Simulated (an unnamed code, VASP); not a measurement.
# Ru: VASP beside the unnamed code

```
Ru
1.0
     2.68968    0.00000    0.00000
    -1.34484    2.32934    0.00000
     0.00000    0.00000    4.25238
Ru
2
Cartesian
  -0.1400 1.5529 1.0631
  1.4848 0.7764 3.1893
```

Change from the starting cell: mode 4 frozen in at -0.140 Å and mode 5 at +0.000 Å (largest displacements).

Alike in both runs: task single point; functional PBEsol; k mesh 18 × 18 × 10; occupations gaussian, width 0.15 eV; no spin polarisation.

|  | VASP | unnamed code |
| --- | --- | --- |
| version | VASP 6.6.1 | unnamed code |
| potentials or method | VASP PAW PBE potentials, release 64 (Ru_pv) | scalar-relativistic, plane waves, PAW |
| plane-wave cutoff (eV) | 520 | 420 |
| valence electrons in the cell | 28 | 32 |

```tsv
	VASP	unnamed code	unnamed code less VASP
gap on the k mesh at the Fermi level (eV)	none	none	-
pressure (GPa)	3.9	4.0	+0.05
traceless stress, the component that is largest in VASP (GPa)	5.31	5.28	-0.026
rms of the force components (eV/Å)	1.160	1.160	+0.0007
```

VASP's potentials were made for PBE, not for PBEsol, and the unnamed code warns of the same on its side. Atom by atom the forces differ by 0.003 eV/Å (rms over components). A gap of «none» marks a metal or a gap that the smearing closes. VASP's potentials hold 28 valence electrons a cell and the unnamed code's 32, so a difference there can come from the potentials and not from the codes.

How long it took:

- unnamed code: 15 s of wall time on 1 thread of an Intel Xeon 6975P-C (Granite Rapids), started by `dft run input.yaml --threads 1 --pin off --max-ram 2048MiB --backend cpu --events-out ev --progress --plain --runs-dir out`.

Each time is that of a single run on a host shared with other jobs, which can slow it. A time includes anything else that the run computed. The unnamed code was a development build.
